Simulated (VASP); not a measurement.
A run of VASP 6.6.1:

INCAR

```
  ALGO = Normal
  EDIFF = 1E-6
  ENCUT = 520
  GGA = PE
  ISIF = 2
  ISMEAR = 0
  LASPH = True
  LCHARG = True
  LELF = True
  LREAL = False
  LVHAR = True
  LWAVE = False
  NBANDS = 38
  NELM = 60
  PREC = Accurate
  SIGMA = 0.1
```

File KPOINTS:

```
k-points
0
Gamma
  6 6 6
```

The input POSCAR:

```
LaNb2F3
1.0
    2.5861851300      1.4931346800      4.1303042500
   -2.5861851300      1.4931346800      4.1303042500
    0.0000000000     -2.9862693600      4.1303042500
La Nb F
1 2 3
Direct
    0.0000000000      0.0000000000      0.0000000000
    0.6234436000      0.6234436000      0.6234436000
    0.3765564000      0.3765564000      0.3765564000
    0.0000000000      0.5000000000      0.0000000000
    0.5000000000      0.0000000000      0.0000000000
    0.0000000000      0.0000000000      0.5000000000
```

Potentials or basis: VASP PAW PBE potentials, release 64 (La, Nb_sv, F).

Launch:

```console
$ cat potpaw_PBE.64/La/POTCAR potpaw_PBE.64/Nb_sv/POTCAR potpaw_PBE.64/F/POTCAR > POTCAR
$ mpirun -np 1 vasp_std > vasp.out
```

Hardware: 1 thread of Intel(R) Xeon(R) 6975P-C (Granite Rapids), on a shared host.

Question: Estimate the wall time of this run.

Answer: It took 5.3 min on 1 thread of Intel(R) Xeon(R) 6975P-C (Granite Rapids), on a shared host, peak memory 0.31 GiB. Counts: scf iterations 16, k points 32.
